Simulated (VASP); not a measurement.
# GaF in VASP: a series of runs, part 2 of 2

VASP 6.6.1.

### Step 5. Single point, PBE (17.31 Å³/atom)

This run uses another cell than the first one, of 17.31 Å³/atom.

INCAR reads:

```
PREC = Accurate ; ENCUT = 600
EDIFF = 1E-6 ; ISMEAR = -1
SIGMA = 0.05 ; LREAL = F
LASPH = T ; NELM = 120
ALGO = Normal ; ISIF = 2
LWAVE = F ; LCHARG = F
GGA = PE ; NBANDS = 17
GGA_COMPAT = F
```

KPOINTS reads:

```
regular mesh
0
Gamma
  9 9 7
```

POSCAR reads:

```
GaF
1.0
    2.9442901667      0.0000000000      0.0000000000
    0.0000000000      2.9442901667      0.0000000000
    0.0000000000      0.0000000000      3.9929372799
Ga F
1 1
Direct
    0.0000000000      0.0000000000      0.0000000000
    0.5000000000      0.5000000000      0.5000000000
```

The run is started by

```console
$ cat potpaw_PBE.64/Ga_d/POTCAR potpaw_PBE.64/F/POTCAR > POTCAR
$ mpirun -np 1 vasp_std > vasp.out
```

It took 39 s on 1 thread of Intel Xeon 8259CL, shared host; peak memory 0.18 GiB.

The run converged. Its results:

* Free energy: -7.1164 eV
* Pressure: -5.5 GPa
* Band gap on the k mesh: 0.54 eV (least direct gap 1.51 eV)

Stress tensor (GPa, compression positive):
```
 -0.30   0.00   0.00
  0.00  -0.30   0.00
  0.00   0.00 -15.77
```

Levels at points of the mesh, in eV from the valence-band top:
```csv
k point,band 6,band 7,band 8,band 9,band 10,band 11,band 12,band 13,band 14,band 15
"(0.00, 0.00, 0.00)",-13.79,-6.01,-2.92,-1.40,-1.40,5.76,9.45,10.10,10.10,12.43
```

Caveat: the cell stands under tension; an odd mesh through Γ misses points on the zone boundary, where band edges can lie.

### Step 6. Single point, PBE (atoms moved at random)

INCAR reads:

```
SYSTEM = GaF
  ALGO = Normal
  EDIFF = 1E-6
  ENCUT = 600
  GGA = PE
  GGA_COMPAT = .False.
  ISIF = 2
  ISMEAR = -1
  LASPH = .True.
  LCHARG = .False.
  LREAL = .False.
  LWAVE = .False.
  NBANDS = 17
  NELM = 120
  PREC = Accurate
  SIGMA = 0.05
```

KPOINTS reads:

```
k-points
0
Gamma
  9 9 7
  0 0 0
```

POSCAR reads:

```
GaF
1.0
    2.8876551000      0.0000000000      0.0000000000
    0.0000000000      2.8876551000      0.0000000000
    0.0000000000      0.0000000000      3.9161309000
Ga F
1 1
Direct
   -0.0139920000      0.0152780000      0.0104330000
    0.5046560000      0.5087250000      0.5136840000
```

Potentials or basis: VASP PAW PBE potentials, release 64 (Ga_d, F).

The run is started by

```console
$ cat potpaw_PBE.64/Ga_d/POTCAR potpaw_PBE.64/F/POTCAR > POTCAR
$ mpirun -np 1 vasp_std > vasp.out
```

OUTCAR:

```text
SYSTEM = GaF
   EDIFF = 1E-6
   ENCUT = 600
   GGA = PE
   ISIF = 2
   ISMEAR = -1
   LASPH = .True.
   LREAL = .False.
   NELM = 120
   PREC = Accurate

 ion  position               nearest neighbor table
   1  0.986  0.015  0.010-
   2  0.505  0.509  0.514-

  LATTYP: Found a simple tetragonal cell.
 ALAT       =     2.8876551000
 C/A-ratio  =     1.3561629642

  Lattice vectors:

 A1 = (   2.8876551000,   0.0000000000,   0.0000000000)
 A2 = (   0.0000000000,   2.8876551000,   0.0000000000)
[... 665 lines left out ...]

  FORCE on cell =-STRESS in cart. coord.  units (eV):
  Direction    XX          YY          ZZ          XY          YZ          ZX
  --------------------------------------------------------------------------------------
  -------------------------------------------------------------------------------------
  Total        0.2327585      0.2317583     -2.8976438      0.0014218      0.0009675     -0.0024154
  in kB       11.4200593     11.3709845   -142.1699267      0.0697614      0.0474684     -0.1185091
  external PRESSURE =     -39.7929610 kB  Pullay stress =       0.0000000 kB

 VOLUME and BASIS-vectors are now :
 -----------------------------------------------------------------------------
  energy-cutoff  :      600.00
  volume of cell :       32.65
      direct lattice vectors                 reciprocal lattice vectors
     2.887655100  0.000000000  0.000000000     0.346301745  0.000000000  0.000000000
     0.000000000  2.887655100  0.000000000     0.000000000  0.346301745  0.000000000
     0.000000000  0.000000000  3.916130900     0.000000000  0.000000000  0.255354079

 POSITION                                       TOTAL-FORCE (eV/Angst)
 -----------------------------------------------------------------------------------
      2.84725      0.04412      0.04086        -0.051603      0.018181     -0.031884
      1.45727      1.46902      2.01165         0.051603     -0.018181      0.031884
 -----------------------------------------------------------------------------------
    total drift:                               -0.000079      0.000676     -0.000706

  FREE ENERGIE OF THE ION-ELECTRON SYSTEM (eV)
  ---------------------------------------------------
  free  energy   TOTEN  =        -7.1732504714 eV

  energy  without entropy=       -7.1726954288  energy(sigma->0) =       -7.17297295
```

OSZICAR:

```text
N       E                     dE             d eps       ncg     rms          rms(c)
DAV:   1     0.137633786544E+03    0.13763E+03   -0.11506E+04 10202   0.210E+03
DAV:   2     0.349058495659E+01   -0.13414E+03   -0.12524E+03 10609   0.384E+02
DAV:   3    -0.828441669407E+01   -0.11775E+02   -0.11714E+02 11245   0.962E+01
DAV:   4    -0.845136599911E+01   -0.16695E+00   -0.16688E+00 11226   0.119E+01
DAV:   5    -0.845377511533E+01   -0.24091E-02   -0.24089E-02 11649   0.130E+00    0.592E+00
DAV:   6    -0.726494222230E+01    0.11888E+01   -0.41948E+00 10767   0.169E+01    0.262E+00
DAV:   7    -0.720509669567E+01    0.59846E-01   -0.32973E-01 10089   0.394E+00    0.110E+00
DAV:   8    -0.717586422903E+01    0.29232E-01   -0.12195E-01 10819   0.287E+00    0.335E-01
DAV:   9    -0.717291830169E+01    0.29459E-02   -0.71419E-03 10279   0.709E-01    0.957E-02
DAV:  10    -0.717328427849E+01   -0.36598E-03   -0.59925E-04 10781   0.257E-01    0.454E-02
DAV:  11    -0.717325213405E+01    0.32144E-04   -0.15842E-04 10810   0.125E-01    0.152E-02
DAV:  12    -0.717325111573E+01    0.10183E-05   -0.21962E-05 10347   0.336E-02    0.781E-03
DAV:  13    -0.717325047136E+01    0.64437E-06   -0.23994E-06 10371   0.117E-02
   1 F= -.71732505E+01 E0= -.71729730E+01  d E =-.555043E-03
```

It took 2.7 min on 1 thread of Intel Xeon 8259CL, shared host; peak memory 0.3 GiB.

Results:

| Quantity | Value |
| --- | --- |
| Free energy | -7.1733 eV |
| Pressure | -4.0 GPa |
| Largest force | 0.063 eV/Å |
| Band gap on the k mesh | 0.32 eV (least direct gap 1.57 eV) |

Forces on the atoms (eV/Å):
```
Ga  -0.052  0.018 -0.032
F    0.052 -0.018  0.032
```

Stress tensor (GPa, compression positive):
```
  1.14   0.01  -0.01
  0.01   1.14   0.00
 -0.01   0.00 -14.22
```

Levels at points of the mesh, in eV from the valence-band top:
| k point | band 6 | band 7 | band 8 | band 9 | band 10 | band 11 | band 12 | band 13 | band 14 | band 15 |
| --- | --- | --- | --- | --- | --- | --- | --- | --- | --- | --- |
| (0.00, 0.00, 0.00) | -13.98 | -6.39 | -3.45 | -1.81 | -1.81 | 5.75 | 9.31 | 10.34 | 10.36 | 12.49 |

Caveat: the cell differs from its parent crystal (atoms moved at random); the cell stands under tension; an odd mesh through Γ misses points on the zone boundary, where band edges can lie.

### Step 7. Summary

```tsv
cell	gap on the mesh (eV)	pressure (GPa)
a = 2.888, b = 2.888, c = 3.916 Å, 2 atoms, atomic positions A	0.32	-4.0
a = 2.907, b = 2.907, c = 3.942 Å, 2 atoms, atomic positions A	0.39	-4.5
a = 2.926, b = 2.926, c = 3.968 Å, 2 atoms, atomic positions A	0.46	-5.0
a = 2.944, b = 2.944, c = 3.993 Å, 2 atoms, atomic positions A	0.54	-5.5
a = 2.888, b = 2.888, c = 3.916 Å, 2 atoms, atomic positions B	0.32	-4.0
```

Alike in all rows: task single point; level PBE; potentials or basis VASP PAW PBE potentials, release 64 (Ga_d, F); no spin polarisation; k mesh 9 × 9 × 7; cutoff (eV) 600; smearing fermi-dirac 0.05 eV.

Caveats: the cell stands under tension; an odd mesh through Γ misses points on the zone boundary, where band edges can lie.

Total energies depend on the potentials used, so only differences within one code and one set of settings carry meaning.
